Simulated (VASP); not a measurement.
# Si in VASP: single point with PBE+D3(BJ)

Aim: the single point of Si with PBE+D3(BJ).

All numbers are computed with VASP 6.6.1; they aren't measurements. Logs are shortened: lines on timing, memory, paths and dates and some standing lists are left out, and cuts for length are marked.

**1. The cell of the first run**

The cell holds a slab with vacuum, 8 atoms: a = 7.695 Å, b = 7.695 Å, c = 18.471 Å, α = 90.00°, β = 90.00°, γ = 120.00°.

**2. Single point, PBE+D3(BJ)**

The input, INCAR:

```
SYSTEM = Si
PREC = Accurate
ENCUT = 400
EDIFF = 1E-6
ISMEAR = 0
SIGMA = 0.1
LREAL = .False.
LASPH = .True.
NELM = 120
ALGO = Normal
ISIF = 2
LWAVE = .False.
LCHARG = .False.
LDIPOL = .True.
IDIPOL = 3
DIPOL = 0.5 0.5 0.229
GGA = PE
IVDW = 12
NBANDS = 26
GGA_COMPAT = .False.
NELMDL = -8
```

The input, KPOINTS:

```
regular mesh
0
Gamma
  6 6 1
  0 0 0
```

The input, POSCAR:

```
Si
1.0
    7.6950509516      0.0000000000      0.0000000000
   -3.8475254758      6.6641096075      0.0000000000
    0.0000000000      0.0000000000     18.4707979121
Si
8
Direct
    0.1666666667      0.3333333333      0.2420468208
    0.1666666667      0.8333333333      0.2420468208
    0.6666666667      0.3333333333      0.2420468208
    0.6666666667      0.8333333333      0.2420468208
    0.3333333333      0.1666666667      0.2165580512
    0.3333333333      0.6666666667      0.2165580512
    0.8333333333      0.1666666667      0.2165580512
    0.8333333333      0.6666666667      0.2165580512
```

Potentials or basis: VASP PAW PBE potentials, release 64 (Si).

The run is started by

```
cat potpaw_PBE.64/Si/POTCAR > POTCAR
mpirun -np 1 vasp_std > vasp.out
```

OUTCAR:

```text
SYSTEM = Si
   PREC = Accurate
   ENCUT = 400
   EDIFF = 1E-6
   ISMEAR = 0
   LREAL = .False.
   LASPH = .True.
   NELM = 120
   ISIF = 2
   GGA = PE
   IVDW = 12
   NELMDL = -8
 IVDW          = 12

 ion  position               nearest neighbor table
   1  0.167  0.333  0.242-   5 2.27   6 2.27   7 2.27
   2  0.167  0.833  0.242-   6 2.27   5 2.27   8 2.27
   3  0.667  0.333  0.242-   7 2.27   8 2.27   5 2.27
   4  0.667  0.833  0.242-   8 2.27   7 2.27   6 2.27
   5  0.333  0.167  0.217-   1 2.27   2 2.27   3 2.27
   6  0.333  0.667  0.217-   2 2.27   1 2.27   4 2.27
   7  0.833  0.167  0.217-   3 2.27   4 2.27   1 2.27
   8  0.833  0.667  0.217-   4 2.27   3 2.27   2 2.27

  LATTYP: Found a hexagonal cell.
 ALAT       =     7.6950509516
 C/A-ratio  =     2.4003477077

  Lattice vectors:

 A1 = (   7.6950509516,   0.0000000000,   0.0000000000)
 A2 = (  -3.8475254758,   6.6641096075,   0.0000000000)
 A3 = (   0.0000000000,   0.0000000000,  18.4707979121)

Analysis of symmetry for initial positions (statically):
=====================================================================
 Subroutine PRICEL returns following result:

  LATTYP: Found a hexagonal cell.
 ALAT       =     3.8475254758
 C/A-ratio  =     4.8006954153

  Lattice vectors:

 A1 = (   3.8475254758,   0.0000000000,   0.0000000000)
 A2 = (  -1.9237627379,   3.3320548038,   0.0000000000)
 A3 = (   0.0000000000,   0.0000000000,  18.4707979121)

   4 primitive cells build up your supercell.

 Routine SETGRP: Setting up the symmetry group for a
 hexagonal supercell.

 Subroutine GETGRP returns: Found 12 space group operations
 (whereof  6 operations were pure point group operations)
 out of a pool of 24 trial point group operations.

The static configuration has the point symmetry C_3v.
 The point group associated with its full space group is D_3d.

Analysis of symmetry for dynamics (positions and initial velocities):
=====================================================================
 Subroutine PRICEL returns following result:

  LATTYP: Found a hexagonal cell.
 ALAT       =     3.8475254758
 C/A-ratio  =     4.8006954153

  Lattice vectors:

 A1 = (   3.8475254758,   0.0000000000,   0.0000000000)
 A2 = (  -1.9237627379,   3.3320548038,   0.0000000000)
 A3 = (   0.0000000000,   0.0000000000,  18.4707979121)

   4 primitive cells build up your supercell.

 Routine SETGRP: Setting up the symmetry group for a
 hexagonal supercell.

 Subroutine GETGRP returns: Found 12 space group operations
 (whereof  6 operations were pure point group operations)
 out of a pool of 24 trial point group operations.

The dynamic configuration has the point symmetry C_3v.
 The point group associated with its full space group is D_3d.

 Subroutine INISYM returns: Found 12 space group operations
 (whereof  6 operations are pure point group operations),
 and found     4 'primitive' translations

----------------------------------------------------------------------------------------

                                     Primitive cell

  volume of cell :     236.7987

  direct lattice vectors                    reciprocal lattice vectors
     3.847525476  0.000000000  0.000000000     0.259907311  0.150057556  0.000000000
    -1.923762738  3.332054804  0.000000000     0.000000000  0.300115112  0.000000000
     0.000000000  0.000000000 18.470797912     0.000000000  0.000000000  0.054139513

  length of vectors
     3.847525476  3.847525476 18.470797912     0.300115112  0.300115112  0.054139513

  position of ions in fractional coordinates (direct lattice)
     0.333333333  0.666666667  0.242046821
     0.666666667  0.333333333  0.216558051

  ion indices of the primitive-cell ions
   primitive index   ion index
                 1           1
                 2           5

----------------------------------------------------------------------------------------

 KPOINTS: regular mesh

Automatic generation of k-mesh.
 Grid dimensions read from file:
 generate k-points for:    6    6    1

 Generating k-lattice:

  Cartesian coordinates                     Fractional coordinates (reciprocal lattice)
     0.021658943  0.012504796  0.000000000     0.166666667  0.000000000  0.000000000
     0.000000000  0.025009593  0.000000000     0.000000000  0.166666667  0.000000000
     0.000000000  0.000000000  0.054139513     0.000000000  0.000000000  1.000000000

  Length of vectors
     0.025009593  0.025009593  0.054139513

  Shift w.r.t. Gamma in fractional coordinates (k-lattice)
     0.000000000  0.000000000  0.000000000

 Subroutine IBZKPT returns following result:
 ===========================================

 Found      7 irreducible k-points:

 Following reciprocal coordinates:
            Coordinates               Weight
  0.000000  0.000000  0.000000      1.000000
  0.166667  0.000000  0.000000      6.000000
  0.333333  0.000000  0.000000      6.000000
  0.500000  0.000000  0.000000      3.000000
  0.166667  0.166667  0.000000      6.000000
  0.333333  0.166667  0.000000     12.000000
  0.333333  0.333333  0.000000      2.000000
   k-points           NKPTS =      7   k-points in BZ     NKDIM =      7   number of bands    NBANDS=     26
   number of dos      NEDOS =    301   number of ions     NIONS =      8
   total plane-waves  NPLWV = 300000
   dimension x,y,z NGX =    50 NGY =   50 NGZ =  120
   dimension x,y,z NGXF=   100 NGYF=  100 NGZF=  240
   ions per type =               8
   NGX,Y,Z   is equivalent  to a cutoff of  10.80, 10.80, 10.80 a.u.
   NGXF,Y,Z  is equivalent  to a cutoff of  21.60, 21.60, 21.60 a.u.
 SYSTEM =  Si
   PREC   = accura    normal or accurate (medium, high low for compatibility)
   ISTART =      0    job   : 0-new  1-cont  2-samecut
   ICHARG =      2    charge: 1-file 2-atom 10-const
   ISPIN  =      1    spin polarized calculation?
   LNONCOLLINEAR =      F non collinear calculations
   LSORBIT =      F    spin-orbit coupling
   LASPH  =      T    aspherical Exc in radial PAW
   ENCUT  =  400.0 eV  29.40 Ry    5.42 a.u.  12.55 12.55 30.12*2*pi/ulx,y,z
   NELM   =    120;   NELMIN=  2; NELMDL= -8     # of ELM steps
   EDIFF  = 0.1E-05   stopping-criterion for ELM
   LREAL  =      F    real-space projection
[... 7 lines left out ...]
   TEBEG  =    0.0;   TEEND  =   0.0 temperature during run
   PSTRESS=    0.0 pullay stress
   NELECT =      32.0000    total number of electrons
   NUPDOWN=      -1.0000    fix difference up-down
   EMIN   =  10.00;   EMAX   =-10.00  energy-range for DOS
   EFERMI =   0.00;   METHOD = LEGACY
   ISMEAR =     0;   SIGMA  =   0.10  broadening in eV -4-tet -1-fermi 0-gaus
   EFERMI_NEDOS =   21; number of points for ismear=-14 and -15
   IALGO  =     38    algorithm
   IMIX   =      4    mixing-type and parameters
     AMIX     =   0.40;   BMIX     =  1.00
     AMIX_MAG =   1.60;   BMIX_MAG =  1.00
  volume/ion in A,a.u.               =     118.40       799.00
  Fermi-wavevector in a.u.,A,eV,Ry     =   0.529231  1.000101  3.810790  0.280085
  Thomas-Fermi vector in A             =   1.551231
   LORBIT       =      0    0 simple, 1 ext, 2 COOP (PROOUT), +10 PAW based schemes
   GGA     = PE    functional components
   LHFCALC =     F    Hartree Fock is set to
   AEXX    =    0.0000 exact exchange contribution
   IVDW    =    12    specifies the selected vdW correction
   LEPSILON=     F    determine dielectric tensor
   LRPA    =     F    only Hartree local field effects (RPA)
 non-spin polarized calculation
 Gauss-broadening in eV      SIGMA  =   0.10
  energy-cutoff  :      400.00
  volume of cell :      947.19
 maximum number of plane-waves:     17236
   NGX = 25   NGY = 25   NGZ = 61

 dipolmoment           0.000000      0.000000      0.000321 electrons x Angstroem

 number of electron      31.9999999 magnetization

 dipolmoment           0.000000      0.000000     -0.000004 electrons x Angstroem

 Free energy of the ion-electron system (eV)
  ---------------------------------------------------
  ext. energy  EPLUGINS =         0.00000000
  ---------------------------------------------------
  free energy    TOTEN  =       -38.26374967 eV

  energy without entropy =      -38.25748089  energy(sigma->0) =      -38.26061528

 E-fermi :  -2.7903     XC(G=0):  -2.3345

 val. band max:       -2.7902940615   @ k =   0.3333   0.3333   0.0000
 cond. band min:      -2.7902937229   @ k =   0.3333   0.3333   0.0000
 fundamental gap:      0.0000003386
 Fermi energy:        -2.7902938923

 k-point     1 :       0.0000    0.0000    0.0000
  band No.  band energies     occupation
      1     -13.8965      2.00000
      2     -11.6417      2.00000
      3     -11.6417      2.00000
      4     -11.6417      2.00000
      5      -9.9748      2.00000
      6      -9.9748      2.00000
[... 18 lines left out ...]
     25       0.2514      0.00000
     26       0.2514      0.00000

 k-point     2 :       0.1667    0.0000    0.0000
  band No.  band energies     occupation
      1     -13.8146      2.00000
      2     -12.0188      2.00000
      3     -11.6930      2.00000
      4     -11.6930      2.00000
      5      -9.8274      2.00000
      6      -9.8274      2.00000
[... 18 lines left out ...]
     25       0.3542      0.00000
     26       0.5552      0.00000

 k-point     3 :       0.3333    0.0000    0.0000
  band No.  band energies     occupation
      1     -13.5705      2.00000
      2     -12.6330      2.00000
      3     -11.7811      2.00000
      4     -11.7811      2.00000
      5      -9.5101      2.00000
      6      -9.5101      2.00000
[... 18 lines left out ...]
     25       1.3565      0.00000
     26       1.4533      0.00000

 k-point     4 :       0.5000    0.0000    0.0000
  band No.  band energies     occupation
      1     -13.1708      2.00000
      2     -13.1708      2.00000
      3     -11.8199      2.00000
      4     -11.8199      2.00000
      5      -9.3278      2.00000
      6      -9.3278      2.00000
[... 18 lines left out ...]
     25       1.6276      0.00000
     26       1.6387      0.00000

 k-point     5 :       0.1667    0.1667    0.0000
  band No.  band energies     occupation
      1     -13.6515      2.00000
      2     -12.2680      2.00000
      3     -12.2680      2.00000
      4     -11.3807      2.00000
      5     -10.0196      2.00000
      6      -8.9847      2.00000
[... 18 lines left out ...]
     25       0.1881      0.00000
     26       1.5616      0.00000

 k-point     6 :       0.3333    0.1667    0.0000
  band No.  band energies     occupation
      1     -13.3291      2.00000
      2     -12.8579      2.00000
      3     -12.4000      2.00000
      4     -11.2070      2.00000
      5     -10.0335      2.00000
      6      -8.5834      2.00000
[... 18 lines left out ...]
     25       1.4398      0.00000
     26       1.6794      0.00000

 k-point     7 :       0.3333    0.3333    0.0000
  band No.  band energies     occupation
      1     -12.9337      2.00000
      2     -12.9337      2.00000
      3     -12.9337      2.00000
      4     -10.6031      2.00000
      5     -10.6031      2.00000
      6      -7.6040      2.00000
[... 18 lines left out ...]
     25       0.8362      0.00000
     26       0.8362      0.00000

------------------------ aborting loop because EDIFF is reached ----------------------------------------

 vacuum level on the upper side and lower side of the slab       (xc-potential included)        -0.079        -0.081

 Edisp (eV)   -1.52682

 E8    (eV) :    -0.6784

  FORCE on cell =-STRESS in cart. coord.  units (eV):
  Direction    XX          YY          ZZ          XY          YZ          ZX
  --------------------------------------------------------------------------------------
  -------------------------------------------------------------------------------------
  Total      -0.02702    -0.02702    -0.02924    -0.00000     0.00000     0.00000
  in kB      -0.04571    -0.04571    -0.04945    -0.00000     0.00000     0.00000
  external pressure =       -0.05 kB  Pullay stress =        0.00 kB

 VOLUME and BASIS-vectors are now :
 -----------------------------------------------------------------------------
  energy-cutoff  :      400.00
  volume of cell :      947.19
      direct lattice vectors                 reciprocal lattice vectors
     7.695050952  0.000000000  0.000000000     0.129953655  0.075028778  0.000000000
    -3.847525476  6.664109608  0.000000000     0.000000000  0.150057556  0.000000000
     0.000000000  0.000000000 18.470797912     0.000000000  0.000000000  0.054139513

 POSITION                                       TOTAL-FORCE (eV/Angst)
 -----------------------------------------------------------------------------------
      0.00000      2.22137      4.47080         0.000000      0.000000     -0.002606
     -1.92376      5.55342      4.47080        -0.000000      0.000000     -0.002606
      3.84753      2.22137      4.47080         0.000000      0.000000     -0.002606
      1.92376      5.55342      4.47080         0.000000      0.000000     -0.002606
      1.92376      1.11068      4.00000        -0.000000     -0.000000      0.002606
     -0.00000      4.44274      4.00000         0.000000     -0.000000      0.002606
      5.77129      1.11068      4.00000         0.000000     -0.000000      0.002606
      3.84753      4.44274      4.00000        -0.000000     -0.000000      0.002606
 -----------------------------------------------------------------------------------
    total drift:                               -0.000000     -0.000000     -0.000033

  FREE ENERGIE OF THE ION-ELECTRON SYSTEM (eV)
  ---------------------------------------------------
  free  energy   TOTEN  =       -39.7905677577 eV

  energy  without entropy=      -39.7842989845  energy(sigma->0) =      -39.78743337

 vacuum level on the upper side and lower side of the slab         1.749         1.748
```

It took 4.6 min on 1 thread of Intel Xeon (Emerald Rapids), shared host; peak memory 0.64 GiB.

What came out:

```
Free energy                : -39.7906 eV
Band gap on the k mesh     : zero (filled and empty bands touch)
Dispersion energy per atom : -0.191 eV
```

Forces on the atoms (eV/Å):
```
Si   0.000  0.000 -0.003
Si   0.000  0.000 -0.003
Si   0.000  0.000 -0.003
Si   0.000  0.000 -0.003
Si   0.000  0.000  0.003
Si   0.000  0.000  0.003
Si   0.000  0.000  0.003
Si   0.000  0.000  0.003
```

Levels at points of the mesh, in eV from the Fermi level:
| k point | band 14 | band 15 | band 16 | band 17 | band 18 | band 19 |
| --- | --- | --- | --- | --- | --- | --- |
| (0.00, 0.00, 0.00) | -1.03 | -1.03 | -1.03 | 0.63 | 0.63 | 0.63 |
| (0.50, 0.00, 0.00) | -2.04 | -1.13 | -1.13 | 1.14 | 1.14 | 1.74 |
